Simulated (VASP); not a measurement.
# Cr (Im-3m) in VASP: notebook, part 2 of 2

VASP 6.6.1.

## 3. Single point, PBE, collinear spin, ferromagnetic start

Contents of INCAR:

```
SYSTEM = Cr
PREC = Accurate ; ENCUT = 520
EDIFF = 1E-6 ; ISMEAR = -1
SIGMA = 0.1 ; LREAL = .False.
LASPH = .True. ; NELM = 150
ALGO = Normal ; ISIF = 2
LWAVE = .False. ; LCHARG = .False.
ISPIN = 2 ; MAGMOM = 1.5
LORBIT = 11 ; LMAXMIX = 4
GGA = PE ; NBANDS = 16
```

Contents of KPOINTS:

```
regular mesh
0
Gamma
  8 8 8
  0 0 0
```

Contents of POSCAR:

```
Cr
1.0
   -1.4240148693      1.4240148693      1.4240148693
    1.4240148693     -1.4240148693      1.4240148693
    1.4240148693      1.4240148693     -1.4240148693
Cr
1
Direct
    0.0000000000      0.0000000000      0.0000000000
```

Potentials or basis: VASP PAW PBE potentials, release 64 (Cr_pv).

Launch:

```bash
cat potpaw_PBE.64/Cr_pv/POTCAR > POTCAR
mpirun -np 1 vasp_std > vasp.out
```

OUTCAR:

```text
SYSTEM = Cr
   PREC = Accurate
   ENCUT = 520
   EDIFF = 1E-6
   ISMEAR = -1
   LREAL = .False.
   LASPH = .True.
   NELM = 150
   ISIF = 2
   ISPIN = 2
   LORBIT = 11
   GGA = PE

 ion  position               nearest neighbor table
   1  0.000  0.000  0.000-

  LATTYP: Found a body centered cubic cell.
 ALAT       =     2.8480297386

  Lattice vectors:

 A1 = (  -1.4240148693,   1.4240148693,   1.4240148693)
 A2 = (   1.4240148693,  -1.4240148693,   1.4240148693)
 A3 = (   1.4240148693,   1.4240148693,  -1.4240148693)

Analysis of symmetry for initial positions (statically):
=====================================================================
 Subroutine PRICEL returns:
 Original cell was already a primitive cell.

 Routine SETGRP: Setting up the symmetry group for a
 body centered cubic supercell.

 Subroutine GETGRP returns: Found 48 space group operations
 (whereof 48 operations were pure point group operations)
 out of a pool of 48 trial point group operations.

The static configuration has the point symmetry O_h .

Analysis of symmetry for dynamics (positions and initial velocities):
=====================================================================
[... 187 lines left out ...]
      6      10.0440      0.99962
[... 435 lines left out ...]
      5       8.2456      1.00000
      6      10.5617      0.93719
[... 8 lines left out ...]
     15      43.1149      0.00000
     16      43.2765      0.00000

 [... further k-points ...]

 spin component 2

 k-point     1 :       0.0000    0.0000    0.0000
  band No.  band energies     occupation
      1     -31.7778      1.00000
      2     -31.7778      1.00000
      3     -31.7778      1.00000
      4       3.1153      1.00000
      5      10.0440      0.99962
      6      10.0440      0.99962
[... 435 lines left out ...]
      5       8.2456      1.00000
      6      10.5617      0.93720
[... 8 lines left out ...]
     15      43.1148      0.00000
     16      43.2765      0.00000

 [... further k-points ...]
[... 5 lines left out ...]
  --------------------------------------------------------------------------------------
  -------------------------------------------------------------------------------------
  Total        0.0093709      0.0093709      0.0093709     -0.0000000      0.0000000      0.0000000
  in kB        1.2998418      1.2998418      1.2998418     -0.0000000      0.0000000      0.0000000
  external PRESSURE =       1.2998418 kB  Pullay stress =       0.0000000 kB

 VOLUME and BASIS-vectors are now :
 -----------------------------------------------------------------------------
  energy-cutoff  :      520.00
  volume of cell :       11.55
      direct lattice vectors                 reciprocal lattice vectors
    -1.424014869  1.424014869  1.424014869     0.000000000  0.351119929  0.351119929
     1.424014869 -1.424014869  1.424014869     0.351119929  0.000000000  0.351119929
     1.424014869  1.424014869 -1.424014869     0.351119929  0.351119929  0.000000000

 POSITION                                       TOTAL-FORCE (eV/Angst)
 -----------------------------------------------------------------------------------
      0.00000      0.00000      0.00000         0.000000     -0.000000      0.000000
 -----------------------------------------------------------------------------------
    total drift:                                0.000000      0.000000      0.000000

  FREE ENERGIE OF THE ION-ELECTRON SYSTEM (eV)
  ---------------------------------------------------
  free  energy   TOTEN  =        -9.5207131406 eV

  energy  without entropy=       -9.5000059284  energy(sigma->0) =       -9.51035953

 total charge

# of ion       s       p       d       tot
------------------------------------------
    1        0.441   6.412   4.202  11.056

 magnetization (x)

# of ion       s       p       d       tot
------------------------------------------
    1        0.000  -0.000   0.000  -0.000
```

OSZICAR:

```text
N       E                     dE             d eps       ncg     rms          rms(c)
DAV:   1     0.821058842298E+02    0.82106E+02   -0.63234E+03  1920   0.880E+02
DAV:   2    -0.927430599362E+01   -0.91380E+02   -0.86914E+02  2072   0.250E+02
DAV:   3    -0.108106991836E+02   -0.15364E+01   -0.15345E+01  2152   0.354E+01
DAV:   4    -0.108159486458E+02   -0.52495E-02   -0.52494E-02  2112   0.205E+00
DAV:   5    -0.108159850276E+02   -0.36382E-04   -0.36383E-04  2192   0.153E-01    0.147E+01
DAV:   6    -0.952945418356E+01    0.12865E+01   -0.20358E+00  1936   0.263E+01    0.281E+00
DAV:   7    -0.952867558158E+01    0.77860E-03   -0.62793E-02  1960   0.222E+00    0.159E+00
DAV:   8    -0.952336774743E+01    0.53078E-02   -0.28962E-03  2032   0.593E-01    0.917E-01
DAV:   9    -0.952059514095E+01    0.27726E-02   -0.11037E-03  2016   0.401E-01    0.161E-01
DAV:  10    -0.952071600684E+01   -0.12087E-03   -0.16209E-04  2048   0.113E-01    0.406E-02
DAV:  11    -0.952071790904E+01   -0.19022E-05   -0.58693E-06  2224   0.199E-02    0.205E-02
DAV:  12    -0.952071325751E+01    0.46515E-05   -0.79826E-07  1632   0.721E-03    0.262E-03
DAV:  13    -0.952071314057E+01    0.11694E-06   -0.27128E-07   992   0.405E-03
   1 F= -.95207131E+01 E0= -.95103595E+01  d E =-.207072E-01  mag=     0.0000
```

stdout:

```text
POSCAR found type information on POSCAR Cr
 POSCAR found :  1 types and       1 ions
 scaLAPACK will be used
 LDA part: xc-table for (Slater+PW92), standard interpolation
 POSCAR, INCAR and KPOINTS ok, starting setup
 FFT: planning ... GRIDC
 FFT: planning ... GRID_SOFT
 FFT: planning ... GRID
 WAVECAR not read
 entering main loop
```

Run time: 7.7 s. Hardware: 1 thread of Intel Xeon 6975P-C, shared host; peak memory 0.12 GiB.

What came out:

```
Free energy                                           : -9.5207 eV
Pressure                                              : 0.1 GPa
Band gap on the k mesh                                : zero (filled and empty bands overlap)
Net moment                                            : 0.00 μB per cell
Valence electrons inside the program's atomic spheres : Cr 11.06
```

Levels at points of the mesh, in eV from the Fermi level:
Spin up:
```
           k point  band 2  band 3  band 4  band 5  band 6  band 7  band 8  band 9  band 10  band 11
(0.00, 0.00, 0.00)  -42.61  -42.61   -7.72   -0.79   -0.79   -0.79    1.26    1.26     7.21    22.44
(0.50, 0.00, 0.00)  -42.90  -42.62   -4.30   -2.33    1.26    1.26    1.60    2.95     7.20    10.05
(0.50, 0.50, 0.50)  -43.24  -43.24   -4.18   -4.18    2.56    2.56    2.56    7.21    10.75    10.75
```
Spin down:
| k point | band 4 | band 5 | band 6 | band 7 | band 8 | band 9 |
| --- | --- | --- | --- | --- | --- | --- |
| (0.00, 0.00, 0.00) | -7.72 | -0.79 | -0.79 | -0.79 | 1.26 | 1.26 |
| (0.50, 0.00, 0.00) | -4.30 | -2.33 | 1.26 | 1.26 | 1.60 | 2.95 |
| (0.50, 0.50, 0.50) | -4.18 | -4.18 | 2.56 | 2.56 | 2.56 | 7.21 |

Caveat: the k points lie up to 0.39 Å⁻¹ apart; the starting moments collapsed, and a magnetic state may lie lower.

## 4. Single point, PBE

Contents of INCAR:

```
PREC = Accurate ; ENCUT = 520
EDIFF = 1E-6 ; ISMEAR = 1
SIGMA = 0.1 ; LREAL = False
LASPH = True ; NELM = 80
ALGO = Normal ; ISIF = 2
LWAVE = False ; LCHARG = False
GGA = PE ; NBANDS = 12
```

Contents of KPOINTS:

```
Automatic mesh
0
Gamma
  15 15 15
```

Contents of POSCAR:

```
Cr
1.0
   -1.4243177237      1.4243177237      1.4243177237
    1.4243177237     -1.4243177237      1.4243177237
    1.4243177237      1.4243177237     -1.4243177237
Cr
1
Direct
    0.0000000000      0.0000000000      0.0000000000
```

Launch:

```bash
cat potpaw_PBE.64/Cr_pv/POTCAR > POTCAR
mpirun -np 1 vasp_std > vasp.out
```

It took 8.1 s on 1 thread of Intel Xeon 6975P-C, shared host; peak memory 0.13 GiB.

It converged, with:

* Free energy: -9.5093 eV
* Pressure: -0.8 GPa
* Band gap on the k mesh: zero (band 6 reaches 13.29 eV, above the bottom of band 7 at 10.07 eV)

Levels at points of the mesh, in eV from the Fermi level:
```
           k point  band 4  band 5  band 6  band 7  band 8  band 9
(0.00, 0.00, 0.00)   -7.87   -0.91   -0.91   -0.91    1.14    1.14
```

Caveat: the run has no spin polarisation. Spin polarisation is off, so any magnetic state and its effect on volume and gap are missing.

## 5. Single point, PBE

Contents of INCAR:

```
ALGO     = Normal         # electronic algorithm
EDIFF    = 1E-6           # SCF threshold, eV
ENCUT    = 520            # plane-wave cutoff, eV
GGA      = PE             # functional
ISIF     = 2              # what is computed and relaxed
ISMEAR   = 1              # smearing method
LASPH    = True           # aspherical terms in the spheres
LCHARG   = False          # write CHGCAR
LREAL    = False          # projectors in reciprocal space
LWAVE    = False          # write WAVECAR
NBANDS   = 12             # bands
NELM     = 80             # most SCF steps
PREC     = Accurate       # precision mode
SIGMA    = 0.2            # smearing width, eV
```

Contents of KPOINTS:

```
k-points
0
Gamma
  15 15 15
```

POSCAR is that of step 4.

Launch:

```bash
cat potpaw_PBE.64/Cr_pv/POTCAR > POTCAR
mpirun -np 1 vasp_std > vasp.out
```

Wall time 9.1 s (1 thread of Intel Xeon 6975P-C, shared host); peak memory 0.13 GiB.

Results (log left out):

| Quantity | Value |
| --- | --- |
| Free energy | -9.5104 eV |
| Pressure | -0.7 GPa |
| Band gap on the k mesh | zero (band 6 reaches 13.29 eV, above the bottom of band 7 at 10.06 eV) |

Levels at points of the mesh, in eV from the Fermi level:
| k point | band 4 | band 5 | band 6 | band 7 | band 8 | band 9 |
| --- | --- | --- | --- | --- | --- | --- |
| (0.00, 0.00, 0.00) | -7.86 | -0.91 | -0.91 | -0.91 | 1.14 | 1.14 |

Caveat: the run has no spin polarisation. Spin polarisation is off, so any magnetic state and its effect on volume and gap are missing.

## 6. Overview

```tsv
smearing	gap on the mesh (eV)	pressure (GPa)
methfessel-paxton 0.03 eV	none	-0.9
methfessel-paxton 0.1 eV	none	-0.8
methfessel-paxton 0.2 eV	none	-0.7
```

Alike in all rows: task single point; level PBE; potentials or basis VASP PAW PBE potentials, release 64 (Cr_pv); no spin polarisation; cell as given; k mesh 15 × 15 × 15; cutoff (eV) 520.

Every run on the cell as given and a fine mesh finds a metal.

Caveats: the run has no spin polarisation.

Total energies depend on the potentials used, so only differences within one code and one set of settings carry meaning.
